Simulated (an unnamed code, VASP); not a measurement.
Ga2O3 in VASP and in the unnamed code

INCAR

```
SYSTEM = Ga2O3
PREC = Accurate ; ENCUT = 520
EDIFF = 1E-6 ; ISMEAR = 0
SIGMA = 0.1 ; LREAL = .FALSE.
LASPH = .TRUE. ; NELM = 60
ALGO = Normal ; ISIF = 2
LWAVE = .FALSE. ; LCHARG = .FALSE.
GGA = CA ; NBANDS = 55
```

File KPOINTS:

```
Automatic mesh
0
G
  6 6 6
  0 0 0
```

POSCAR

```
Ga2O3
1.0
    2.4997250000      1.4432169000      4.5003166700
   -2.4997250000      1.4432169000      4.5003166700
    0.0000000000     -2.8864338000      4.5003166700
Ga O
4 6
Direct
    0.8559600000      0.8559600000      0.8559600000
    0.6440400000      0.6440400000      0.6440400000
    0.1440400000      0.1440400000      0.1440400000
    0.3559600000      0.3559600000      0.3559600000
    0.0526000000      0.4474000000      0.7500000000
    0.7500000000      0.0526000000      0.4474000000
    0.4474000000      0.7500000000      0.0526000000
    0.9474000000      0.5526000000      0.2500000000
    0.2500000000      0.9474000000      0.5526000000
    0.5526000000      0.2500000000      0.9474000000
```

Input for the unnamed code:

```yaml
crystal:
  lattice:
    - [2.499725, 1.4432169, 4.50031667]
    - [-2.499725, 1.4432169, 4.50031667]
    - [0.0, -2.8864338, 4.50031667]
  atoms:
    - { symbol: Ga, position: [0.85596, 0.85596, 0.85596] }
    - { symbol: Ga, position: [0.64404, 0.64404, 0.64404] }
    - { symbol: Ga, position: [0.14404, 0.14404, 0.14404] }
    - { symbol: Ga, position: [0.35596, 0.35596, 0.35596] }
    - { symbol: O, position: [0.0526, 0.4474, 0.75] }
    - { symbol: O, position: [0.75, 0.0526, 0.4474] }
    - { symbol: O, position: [0.4474, 0.75, 0.0526] }
    - { symbol: O, position: [0.9474, 0.5526, 0.25] }
    - { symbol: O, position: [0.25, 0.9474, 0.5526] }
    - { symbol: O, position: [0.5526, 0.25, 0.9474] }
basis:
  ecutwfc: 420
kpoints:
  mp_grid: { grid: [6, 6, 6] }
hamiltonian:
  xc: lda
  pseudopotentials: { kind: paw, paw: { folder: soft_1 } }
scf:
  occupations: { method: gaussian, width: 0.1 }
output:
  forces: true
  stress: true
  eigenvalues: true
```

Alike in both runs: task single point; functional LDA; k mesh 6 × 6 × 6; occupations gaussian, width 0.1 eV; no spin polarisation.

|  | VASP | unnamed code |
| --- | --- | --- |
| version | VASP 6.6.1 | unnamed code |
| potentials or method | VASP PAW LDA potentials, release 64 (Ga_d, O), cutoff 520 eV | scalar-relativistic, plane waves, PAW |
| valence electrons in the cell | 88 | 88 |

|  | VASP | unnamed code | unnamed code less VASP |
| --- | --- | --- | --- |
| gap on the k mesh at the Fermi level (eV) | 2.68 | 2.67 | -0.014 |
| least direct gap on the mesh (eV) | 2.93 | 2.92 | -0.015 |
| pressure (GPa) | -5.7 | -7.6 | -1.87 |
| traceless stress, the component that is largest in VASP (GPa) | -0.60 | -0.31 | +0.292 |
| rms of the force components (eV/Å) | 0.031 | 0.022 | -0.0091 |

LDA's correlation is that of Perdew and Zunger in VASP and of Perdew and Wang (1992) in the unnamed code. Atom by atom the forces differ by 0.013 eV/Å (rms over components).

How long it took:

- unnamed code: 1.6 s of wall time on 8 threads of an Intel Xeon Platinum 8488C (Sapphire Rapids), started by `dft run input.yaml --threads 8 --pin off --max-ram 22528MiB --backend cpu --events-out ev --progress --plain --runs-dir out`.

Each time is that of a single run on a shared host, so it is rough. A time includes anything else that the run computed. The unnamed code was a development build. These times show the scale of the cost.
